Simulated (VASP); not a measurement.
# Si5H2Cl: single point with PBE+D3(BJ)

The system is Si5H2Cl, a slab with vacuum.

```
H Si Cl
1.0
     7.67918    0.00000    0.00000
     0.00000    7.67918    0.00000
     0.00000    0.00000   20.21974
H Si Cl
8 20 4
Direct
  0.40939 0.00000 0.04946
  0.09061 0.00000 0.04946
  0.90939 0.00000 0.04946
  0.59061 0.00000 0.04946
  0.40939 0.50000 0.04946
  0.09061 0.50000 0.04946
  0.90939 0.50000 0.04946
  0.59061 0.50000 0.04946
  0.25000 0.00000 0.09226
  0.75000 0.00000 0.09226
  0.25000 0.50000 0.09226
  0.75000 0.50000 0.09226
  0.24945 0.25027 0.15488
  0.74985 0.24918 0.15500
  0.25044 0.75104 0.16033
  0.75064 0.74970 0.15916
  0.00054 0.25286 0.21714
  0.49890 0.25408 0.21692
  0.99907 0.74970 0.22663
  0.50226 0.74984 0.22644
  0.99329 0.00639 0.28823
  0.51160 0.00712 0.28731
  0.99819 0.49352 0.28787
  0.50270 0.49424 0.28814
  0.25257 0.10861 0.32271
  0.75122 0.10057 0.34945
  0.25054 0.41324 0.34356
  0.75107 0.41795 0.34722
  0.74005 0.00985 0.44448
  0.25455 0.44335 0.44456
  0.75546 0.52052 0.44066
  0.57672 0.23688 0.56205
```

```yaml
Program: VASP 6.6.1
Task: single point
Functional: PBE
Dispersion: D3(BJ)
Potentials_or_basis: VASP PAW PBE potentials, release 64 (H, Si, Cl)
Cutoff: 400 eV
k_mesh: 1 × 1 × 1
Occupations: fermi-dirac, width 0.02 eV
Spin: no spin polarisation
```

```yaml
Largest_force: 0.918 eV/Å
Dispersion_energy_per_atom: -0.176 eV
```

Forces in eV/Å, atoms in the order of the input:
```
H   -0.893 -0.065  0.124
H    0.893 -0.070  0.129
H   -0.895 -0.051  0.130
H    0.895 -0.062  0.131
H   -0.903  0.082  0.128
H    0.892  0.094  0.125
H   -0.897  0.029  0.131
H    0.906  0.037  0.142
Si   0.016 -0.190 -0.220
Si   0.002 -0.232 -0.332
Si   0.001  0.256 -0.173
Si   0.021  0.189 -0.269
Si  -0.007 -0.020  0.000
Si  -0.004  0.002  0.002
Si  -0.001  0.003 -0.002
Si  -0.002  0.003  0.002
Si  -0.002 -0.002 -0.001
Si  -0.021  0.000  0.001
Si  -0.002 -0.008  0.004
Si   0.002 -0.003  0.002
Si   0.005  0.007 -0.006
Si   0.004  0.014 -0.015
Si  -0.002 -0.012 -0.008
Si   0.012 -0.010 -0.003
Si   0.012  0.004 -0.004
Si  -0.004 -0.034  0.051
Si   0.008  0.007  0.054
Si  -0.002  0.023  0.064
Cl   0.005  0.021 -0.083
Cl  -0.008  0.002 -0.055
Cl   0.003 -0.012 -0.031
Cl  -0.034 -0.006 -0.019
```

Levels at points of the mesh, in eV from the Fermi level:
| k point | band 54 | band 55 | band 56 | band 57 | band 58 | band 59 | band 60 | band 61 | band 62 | band 63 |
| --- | --- | --- | --- | --- | --- | --- | --- | --- | --- | --- |
| (0.00, 0.00, 0.00) | -1.07 | -0.73 | -0.12 | -0.05 | -0.05 | 0.03 | 0.74 | 1.10 | 1.20 | 1.70 |

Wall time 7.4 min on 1 thread of Intel(R) Xeon(R) Processor (Emerald Rapids) (shared host), peak memory 0.72 GiB.

Caveat: the k points lie up to 0.82 Å⁻¹ apart, too coarse for converged energies, forces and pressures; there is no dipole correction, which matters where the two faces differ.
